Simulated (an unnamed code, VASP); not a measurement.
# Ge: VASP beside the unnamed code

```
Ge
1.0
     0.00000    2.88574    5.11566
     2.63050    0.00000    5.11566
     2.63050    2.88574    0.00000
Ge
4
Direct
  0.77698 0.77698 0.22302
  0.21813 0.21813 0.78187
  0.27351 0.72649 0.27351
  0.72649 0.27351 0.72649
```

Alike in both runs: task single point; functional r2SCAN; k mesh 6 × 6 × 6; occupations fermi-dirac, width 0.1 eV; no spin polarisation.

```csv
,VASP,unnamed code
version,VASP 6.6.1,unnamed code
potentials or method,"VASP PAW PBE potentials, release 64 (Ge_d), cutoff 520 eV","plane waves, PAW"
valence electrons in the cell,56,56
```

|  | VASP | unnamed code | unnamed code less VASP |
| --- | --- | --- | --- |
| rms of the force components (eV/Å) | 0.051 | 0.051 | -0.0004 |

VASP's potentials were made for PBE, not for r2SCAN. Atom by atom the forces differ by 0.002 eV/Å (rms over components).
